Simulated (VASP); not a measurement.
# SnTe2 (P1) in VASP: a series of runs

The runs below take SnTe2 through single point, with r2SCAN.

Program: VASP 6.6.1. These are calculated values, not measurements. Logs are shortened: lines on timing, memory, paths and dates and some standing lists are left out, and cuts for length are marked.

## Step 1: The cell of the first run

The typed cell holds 3 atoms: a = 6.737 Å, b = 6.737 Å, c = 6.737 Å, α = 36.11°, β = 36.11°, γ = 36.11°.

## Step 2: Single point, r2SCAN

Contents of POSCAR:

```
SnTe2
1.0
    2.0883103871      1.2056865642      6.2909642669
   -2.0883103871      1.2056865642      6.2909642669
    0.0000000000     -2.4113731283      6.2909642669
Sn Te
1 2
Direct
    0.0072357118     -0.0015005374     -0.0041093505
    0.2166800046      0.2462632506      0.2712108115
    0.7765885345      0.7551329117      0.7326120321
```

Contents of INCAR.step1:

```
ALGO = Normal
EDIFF = 1E-4
ENCUT = 520
GGA = PE
ISMEAR = -1
LASPH = T
LCHARG = F
LREAL = F
LWAVE = T
NBANDS = 20
NELM = 60
PREC = Accurate
SIGMA = 0.19
```

Contents of INCAR.step2:

```
ALGO = Normal
EDIFF = 1E-6
ENCUT = 520
ISIF = 2
ISMEAR = -1
ISTART = 1
LASPH = T
LCHARG = F
LMIXTAU = T
LREAL = F
LWAVE = F
METAGGA = R2SCAN
NBANDS = 20
NELM = 60
PREC = Accurate
SIGMA = 0.19
```

Contents of KPOINTS:

```
k-points
0
Gamma
  4 4 4
```

Potentials or basis: VASP PAW PBE potentials, release 64 (Sn_d, Te).

On the command line:

```console
$ cat potpaw_PBE.64/Sn_d/POTCAR potpaw_PBE.64/Te/POTCAR > POTCAR
$ cp INCAR.step1 INCAR
$ mpirun -np 1 vasp_std > vasp.out
$ cp INCAR.step2 INCAR
$ mpirun -np 1 vasp_std > vasp.out
```

OUTCAR:

```text
EDIFF = 1E-6
   ENCUT = 520
   ISIF = 2
   ISMEAR = -1
   ISTART = 1
   LASPH = T
   LREAL = F
   METAGGA = R2SCAN
   NELM = 60
   PREC = Accurate

 ion  position               nearest neighbor table
   1  0.007  0.998  0.996-   2 2.85   3 2.87   3 2.93   2 2.93   3 2.97   2 3.04
   2  0.217  0.246  0.271-   1 2.85   1 2.93   1 3.04
   3  0.777  0.755  0.733-   1 2.87   1 2.93   1 2.97

  LATTYP: Found a trigonal (rhomboedric) cell.
 ALAT       =     6.7372807401
 COS(alpha) =     0.8078453920

  Lattice vectors:

 A1 = (   2.0883103871,   1.2056865642,   6.2909642669)
 A2 = (  -2.0883103871,   1.2056865642,   6.2909642669)
 A3 = (   0.0000000000,  -2.4113731283,   6.2909642669)

Analysis of symmetry for initial positions (statically):
=====================================================================
 Subroutine PRICEL returns:
 Original cell was already a primitive cell.

 Routine SETGRP: Setting up the symmetry group for a
 trigonal (rhombohedral) supercell.

 Subroutine GETGRP returns: Found  1 space group operations
 (whereof  1 operations were pure point group operations)
 out of a pool of 12 trial point group operations.

The static configuration has the point symmetry C_1 .

Analysis of symmetry for dynamics (positions and initial velocities):
=====================================================================
 Subroutine PRICEL returns:
 Original cell was already a primitive cell.

 Routine SETGRP: Setting up the symmetry group for a
 trigonal (rhombohedral) supercell.

 Subroutine GETGRP returns: Found  1 space group operations
 (whereof  1 operations were pure point group operations)
 out of a pool of 12 trial point group operations.

The dynamic configuration has the point symmetry C_1 .

 Subroutine INISYM returns: Found  1 space group operations
 (whereof  1 operations are pure point group operations),
 and found     1 'primitive' translations

----------------------------------------------------------------------------------------

                                     Primitive cell

  volume of cell :      95.0381

  direct lattice vectors                    reciprocal lattice vectors
     2.088310387  1.205686564  6.290964267     0.239428010  0.138233826  0.052986048
    -2.088310387  1.205686564  6.290964267    -0.239428010  0.138233826  0.052986048
     0.000000000 -2.411373128  6.290964267     0.000000000 -0.276467652  0.052986048

  length of vectors
     6.737280740  6.737280740  6.737280740     0.281499350  0.281499350  0.281499350

  position of ions in fractional coordinates (direct lattice)
     0.007235712  0.998499463  0.995890649
     0.216680005  0.246263251  0.271210811
     0.776588535  0.755132912  0.732612032

  ion indices of the primitive-cell ions
   primitive index   ion index
                 1           1
                 2           2
                 3           3

----------------------------------------------------------------------------------------

 KPOINTS: k-points

Automatic generation of k-mesh.
 Grid dimensions read from file:
 generate k-points for:    4    4    4

 Generating k-lattice:

  Cartesian coordinates                     Fractional coordinates (reciprocal lattice)
     0.059857002  0.034558456  0.013246512     0.250000000  0.000000000  0.000000000
    -0.059857002  0.034558456  0.013246512     0.000000000  0.250000000  0.000000000
     0.000000000 -0.069116913  0.013246512     0.000000000  0.000000000  0.250000000

  Length of vectors
     0.070374837  0.070374837  0.070374837

  Shift w.r.t. Gamma in fractional coordinates (k-lattice)
     0.000000000  0.000000000  0.000000000

 Subroutine IBZKPT returns following result:
 ===========================================

 Found     36 irreducible k-points:

 Following reciprocal coordinates:
            Coordinates               Weight
  0.000000  0.000000  0.000000      1.000000
  0.250000  0.000000  0.000000      2.000000
  0.000000  0.250000  0.000000      2.000000
  0.000000  0.000000  0.250000      2.000000
  0.500000  0.000000  0.000000      1.000000
  0.000000  0.500000  0.000000      1.000000
[... 16 lines left out ...]
  0.250000  0.250000  0.250000      2.000000
  0.500000  0.250000  0.250000      2.000000
 [... further k-points ...]
   k-points           NKPTS =     36   k-points in BZ     NKDIM =     36   number of bands    NBANDS=     20
   number of dos      NEDOS =    301   number of ions     NIONS =      3
   total plane-waves  NPLWV = 125000
   dimension x,y,z NGX =    50 NGY =   50 NGZ =   50
   dimension x,y,z NGXF=   100 NGYF=  100 NGZF=  100
   ions per type =               1   2
   NGX,Y,Z   is equivalent  to a cutoff of  12.34, 12.34, 12.34 a.u.
   NGXF,Y,Z  is equivalent  to a cutoff of  24.68, 24.68, 24.68 a.u.
 SYSTEM =  unknown system
   PREC   = accura    normal or accurate (medium, high low for compatibility)
   ISTART =      1    job   : 0-new  1-cont  2-samecut
[... 42 lines left out ...]
   NGX = 25   NGY = 25   NGZ = 25

 number of electron      26.0000002 magnetization

 Free energy of the ion-electron system (eV)
  ---------------------------------------------------
  ext. energy  EPLUGINS =         0.00000000
  ---------------------------------------------------
  free energy    TOTEN  =       -75.87855742 eV

  energy without entropy =      -75.70178487  energy(sigma->0) =      -75.79017114

 E-fermi :   6.0317     XC(G=0):  -9.8479

 val. band max:        6.0010731074   @ k =   0.2500   0.2500   0.0000
 cond. band min:       6.0365750362   @ k =   0.0000   0.0000   0.0000
 fundamental gap:      0.0355019289
 Fermi energy:         6.0316820711

 k-point     1 :       0.0000    0.0000    0.0000
  band No.  band energies     occupation
      1     -16.3609      2.00000
      2     -16.3558      2.00000
      3     -16.3241      2.00000
      4     -16.3140      2.00000
      5     -16.3069      2.00000
      6      -7.2331      2.00000
[... 12 lines left out ...]
     19      12.8401      0.00000
     20      13.4016      0.00000

 k-point     2 :       0.2500    0.0000    0.0000
  band No.  band energies     occupation
      1     -16.3723      2.00000
      2     -16.3540      2.00000
      3     -16.3173      2.00000
      4     -16.3104      2.00000
      5     -16.3075      2.00000
      6      -6.6322      2.00000
[... 12 lines left out ...]
     19      13.4418      0.00000
     20      13.9634      0.00000

 k-point     3 :       0.0000    0.2500    0.0000
  band No.  band energies     occupation
      1     -16.3697      2.00000
      2     -16.3572      2.00000
      3     -16.3198      2.00000
      4     -16.3137      2.00000
      5     -16.3013      2.00000
      6      -6.6198      2.00000
[... 12 lines left out ...]
     19      13.2787      0.00000
     20      14.0237      0.00000

 k-point     4 :       0.0000    0.0000    0.2500
  band No.  band energies     occupation
      1     -16.3741      2.00000
      2     -16.3531      2.00000
      3     -16.3230      2.00000
      4     -16.3107      2.00000
      5     -16.3010      2.00000
      6      -6.6145      2.00000
[... 12 lines left out ...]
     19      13.1078      0.00000
     20      14.0994      0.00000

 k-point     5 :       0.5000    0.0000    0.0000
  band No.  band energies     occupation
      1     -16.3851      2.00000
      2     -16.3527      2.00000
      3     -16.3132      2.00000
      4     -16.3102      2.00000
      5     -16.3000      2.00000
      6      -5.3749      2.00000
[... 12 lines left out ...]
     19      14.1287      0.00000
     20      15.5690      0.00000
[... 353 lines left out ...]
      6      -5.4459      2.00000
[... 12 lines left out ...]
     19      13.7896      0.00000
     20      16.6573      0.00000

 k-point    22 :       0.0000    0.5000    0.5000
  band No.  band energies     occupation
      1     -16.3851      2.00000
      2     -16.3526      2.00000
      3     -16.3132      2.00000
      4     -16.3101      2.00000
      5     -16.3000      2.00000
      6      -5.4263      2.00000
[... 12 lines left out ...]
     19      13.7618      0.00000
     20      16.8475      0.00000

 k-point    23 :       0.2500    0.2500    0.2500
  band No.  band energies     occupation
      1     -16.3609      2.00000
      2     -16.3558      2.00000
      3     -16.3240      2.00000
      4     -16.3140      2.00000
      5     -16.3069      2.00000
      6      -7.0906      2.00000
[... 12 lines left out ...]
     19      13.0023      0.00000
     20      13.1821      0.00000

 k-point    24 :       0.5000    0.2500    0.2500
  band No.  band energies     occupation
      1     -16.3723      2.00000
      2     -16.3540      2.00000
      3     -16.3172      2.00000
      4     -16.3104      2.00000
      5     -16.3075      2.00000
      6      -6.4163      2.00000
[... 12 lines left out ...]
     19      13.0829      0.00000
     20      13.8395      0.00000

 [... further k-points ...]

------------------------ aborting loop because EDIFF is reached ----------------------------------------

  FORCE on cell =-STRESS in cart. coord.  units (eV):
  Direction    XX          YY          ZZ          XY          YZ          ZX
  --------------------------------------------------------------------------------------
  -------------------------------------------------------------------------------------
  Total        1.2144489      2.0843228      2.1511270     -0.2878032     -0.8506377     -0.4591903
  in kB       20.4734911     35.1380467     36.2642500     -4.8518605    -14.3402678     -7.7411482
  external PRESSURE =      30.6252626 kB  Pullay stress =       0.0000000 kB

 VOLUME and BASIS-vectors are now :
 -----------------------------------------------------------------------------
  energy-cutoff  :      520.00
  volume of cell :       95.04
      direct lattice vectors                 reciprocal lattice vectors
     2.088310387  1.205686564  6.290964267     0.239428010  0.138233826  0.052986048
    -2.088310387  1.205686564  6.290964267    -0.239428010  0.138233826  0.052986048
     0.000000000 -2.411373128  6.290964267     0.000000000 -0.276467652  0.052986048

 POSITION                                       TOTAL-FORCE (eV/Angst)
 -----------------------------------------------------------------------------------
     -2.07007     -1.18886     12.59216        -0.058342     -0.100449     -0.091840
     -0.06178     -0.09583      4.61854         0.171257      0.365003     -0.455873
      0.04481      0.08018     14.24484        -0.112915     -0.264554      0.547713
 -----------------------------------------------------------------------------------
    total drift:                               -0.000036      0.000038     -0.001516

  FREE ENERGIE OF THE ION-ELECTRON SYSTEM (eV)
  ---------------------------------------------------
  free  energy   TOTEN  =       -75.8785574221 eV

  energy  without entropy=      -75.7017848651  energy(sigma->0) =      -75.79017114
```

Wall time 5.7 min (1 thread of Intel Xeon Platinum 8488C (Sapphire Rapids), shared host); peak memory 0.4 GiB.

What came out:

- Free energy: -75.8786 eV
- Pressure: 3.1 GPa
- Largest force: 0.619 eV/Å
- Band gap on the k mesh: zero (bands 13 and 14 overlap by 0.28 eV)

Forces on the atoms (eV/Å):
```
Sn  -0.058 -0.100 -0.092
Te   0.171  0.365 -0.456
Te  -0.113 -0.265  0.548
```

Caveat: the k points lie up to 0.44 Å⁻¹ apart; semilocal functionals underestimate gaps, so a narrow gap can read as zero; the PAW data sets were made with another functional, which shifts forces and pressure a little; spin-orbit coupling is left out, which moves the levels of the heavy elements.

## Step 3: Single point, r2SCAN

Contents of POSCAR:

```
SnTe2
1.0
    2.0883103871      1.2056865642      6.2909642669
   -2.0883103871      1.2056865642      6.2909642669
    0.0000000000     -2.4113731283      6.2909642669
Sn Te
1 2
Direct
    0.0139818484     -0.0033402893     -0.0077062380
    0.1922834446      0.2511444265      0.2991586072
    0.7947088631      0.7519633016      0.7080106468
```

Contents of INCAR.step1:

```
  PREC = Accurate
  ENCUT = 520
  ISMEAR = -1
  SIGMA = 0.19
  LREAL = False
  LASPH = True
  NELM = 80
  NBANDS = 20
  GGA = PE
  ALGO = Normal
  EDIFF = 1E-4
  LWAVE = True
  LCHARG = False
```

Contents of INCAR.step2:

```
  PREC = Accurate
  ENCUT = 520
  EDIFF = 1E-6
  ISMEAR = -1
  SIGMA = 0.19
  LREAL = False
  LASPH = True
  NELM = 80
  ALGO = Normal
  ISIF = 2
  LWAVE = False
  LCHARG = True
  METAGGA = R2SCAN
  LMIXTAU = True
  LELF = True
  LVHAR = True
  NBANDS = 20
  ISTART = 1
```

Contents of KPOINTS:

```
regular mesh
0
Gamma
  4 4 4
```

Potentials or basis: VASP PAW PBE potentials, release 64 (Sn_d, Te).

On the command line:

```console
$ cat potpaw_PBE.64/Sn_d/POTCAR potpaw_PBE.64/Te/POTCAR > POTCAR
$ cp INCAR.step1 INCAR
$ mpirun -np 1 vasp_std > vasp.out
$ cp INCAR.step2 INCAR
$ mpirun -np 1 vasp_std > vasp.out
```

It took 5.6 min on 1 thread of Intel Xeon Platinum 8488C (Sapphire Rapids), shared host; peak memory 0.41 GiB.

The run converged. Its results:

* Free energy: -75.6732 eV
* Pressure: 5.1 GPa
* Largest force: 1.413 eV/Å
* Band gap on the k mesh: zero (bands 13 and 14 overlap by 0.40 eV)

Forces in eV/Å, atoms in the order of the input:
```
Sn  -0.025 -0.204 -0.066
Te   0.285  0.861 -1.084
Te  -0.259 -0.657  1.150
```

Stress tensor (GPa, compression positive):
```
 2.67 -1.29 -1.61
-1.29  5.99 -3.35
-1.61 -3.35  6.74
```

Levels at points of the mesh, in eV from the Fermi level:
```csv
k point,band 10,band 11,band 12,band 13,band 14,band 15,band 16,band 17
"(0.00, 0.00, 0.00)",-1.02,-1.01,-0.60,0.09,0.18,1.89,2.56,3.91
"(0.50, 0.00, 0.00)",-3.31,-2.45,-2.41,-1.39,0.04,2.51,5.17,5.92
"(0.00, 0.50, 0.00)",-3.41,-2.67,-2.18,-1.31,0.52,2.36,5.34,6.00
"(0.00, 0.00, 0.50)",-3.64,-2.92,-1.72,-1.17,0.52,2.74,5.28,5.69
"(0.50, 0.50, 0.00)",-3.24,-2.52,-1.37,-0.49,0.51,3.30,3.77,4.44
"(0.50, 0.00, 0.50)",-3.35,-2.37,-1.28,-0.30,0.07,2.63,3.99,4.74
"(0.00, 0.50, 0.50)",-3.55,-2.31,-1.19,-0.58,-0.16,2.79,4.10,4.18
"(0.50, 0.50, 0.50)",-2.10,-1.02,-0.64,-0.53,1.48,2.07,2.67,3.67
```

Caveat: the k points lie up to 0.44 Å⁻¹ apart; semilocal functionals underestimate gaps, so a narrow gap can read as zero; the PAW data sets were made with another functional, which shifts forces and pressure a little; spin-orbit coupling is left out, which moves the levels of the heavy elements.

## Step 4: Single point, r2SCAN

Contents of POSCAR:

```
SnTe2
1.0
    2.0883103871      1.2056865642      6.2909642669
   -2.0883103871      1.2056865642      6.2909642669
    0.0000000000     -2.4113731283      6.2909642669
Sn Te
1 2
Direct
    0.0191233546     -0.0058465925     -0.0094433275
    0.1733892910      0.2555097464      0.3166000309
    0.8088195930      0.7499294008      0.6921855847
```

Contents of INCAR.step1:

```
PREC     = Accurate       # precision mode
ENCUT    = 520            # plane-wave cutoff, eV
ISMEAR   = -1             # smearing method
SIGMA    = 0.19           # smearing width, eV
LREAL    = F              # projectors in reciprocal space
LASPH    = T              # aspherical terms in the spheres
NELM     = 60             # most SCF steps
NBANDS   = 20             # bands
GGA      = PE             # functional
ALGO     = Normal         # electronic algorithm
EDIFF    = 1E-4           # SCF threshold, eV
LWAVE    = T              # write WAVECAR
LCHARG   = F              # write CHGCAR
```

Contents of INCAR.step2:

```
PREC     = Accurate       # precision mode
ENCUT    = 520            # plane-wave cutoff, eV
EDIFF    = 1E-6           # SCF threshold, eV
ISMEAR   = -1             # smearing method
SIGMA    = 0.19           # smearing width, eV
LREAL    = F              # projectors in reciprocal space
LASPH    = T              # aspherical terms in the spheres
NELM     = 60             # most SCF steps
ALGO     = Normal         # electronic algorithm
ISIF     = 2              # what is computed and relaxed
LWAVE    = F              # write WAVECAR
LCHARG   = F              # write CHGCAR
METAGGA  = R2SCAN         # meta-GGA
LMIXTAU  = T            
NBANDS   = 20             # bands
ISTART   = 1
```

KPOINTS is that of step 3.

On the command line:

```console
$ cat potpaw_PBE.64/Sn_d/POTCAR potpaw_PBE.64/Te/POTCAR > POTCAR
$ cp INCAR.step1 INCAR
$ mpirun -np 1 vasp_std > vasp.out
$ cp INCAR.step2 INCAR
$ mpirun -np 1 vasp_std > vasp.out
```

It took 5.6 min on 1 thread of Intel Xeon Platinum 8488C (Sapphire Rapids), shared host; peak memory 0.4 GiB.

The run converged. Its results:

```
Free energy            : -75.4870 eV
Pressure               : 6.4 GPa
Largest force          : 1.943 eV/Å
Band gap on the k mesh : zero (bands 13 and 14 overlap by 0.42 eV)
```

Forces on the atoms (eV/Å):
```
Sn   0.050 -0.211 -0.006
Te   0.321  1.206 -1.489
Te  -0.372 -0.995  1.495
```

Stress tensor (GPa, compression positive):
```
 2.90 -1.97 -2.13
-1.97  7.69 -4.78
-2.13 -4.78  8.75
```

Levels at points of the mesh, in eV from the Fermi level:
| k point | band 11 | band 12 | band 13 | band 14 | band 15 | band 16 |
| --- | --- | --- | --- | --- | --- | --- |
| (0.00, 0.00, 0.00) | -1.09 | -0.52 | 0.07 | 0.12 | 1.63 | 2.43 |
| (0.50, 0.00, 0.00) | -2.50 | -2.25 | -1.48 | -0.10 | 2.37 | 4.89 |
| (0.00, 0.50, 0.00) | -2.64 | -2.19 | -1.38 | 0.66 | 2.07 | 5.35 |
| (0.00, 0.00, 0.50) | -2.99 | -1.60 | -1.16 | 0.54 | 2.64 | 5.18 |
| (0.50, 0.50, 0.00) | -2.64 | -1.54 | -0.55 | 0.72 | 3.18 | 3.70 |
| (0.50, 0.00, 0.50) | -2.40 | -1.50 | -0.21 | 0.13 | 2.30 | 4.03 |
| (0.00, 0.50, 0.50) | -2.33 | -1.41 | -0.71 | -0.14 | 2.57 | 4.20 |
| (0.50, 0.50, 0.50) | -1.10 | -0.66 | -0.49 | 1.30 | 1.82 | 2.53 |

Caveat: the k points lie up to 0.44 Å⁻¹ apart; semilocal functionals underestimate gaps, so a narrow gap can read as zero; the PAW data sets were made with another functional, which shifts forces and pressure a little; spin-orbit coupling is left out, which moves the levels of the heavy elements.

## Step 5: Overview

```csv
cell,gap on the mesh (eV),pressure (GPa),largest force (eV/Å)
"as given, atomic positions A",none,3.1,0.62
"as given, atomic positions B",none,5.1,1.41
"as given, atomic positions C",none,6.4,1.94
```

Alike in all rows: task single point; level r2SCAN; potentials or basis VASP PAW PBE potentials, release 64 (Sn_d, Te); no spin polarisation; k mesh 4 × 4 × 4; cutoff (eV) 520; smearing fermi-dirac 0.19 eV.

Caveats: all runs use coarse meshes; semilocal functionals underestimate gaps, so a narrow gap can read as zero; the PAW data sets were made with another functional, which shifts forces and pressure a little; spin-orbit coupling is left out, which moves the levels of the heavy elements.

Total energies depend on the potentials used, so only differences within one code and one set of settings carry meaning.
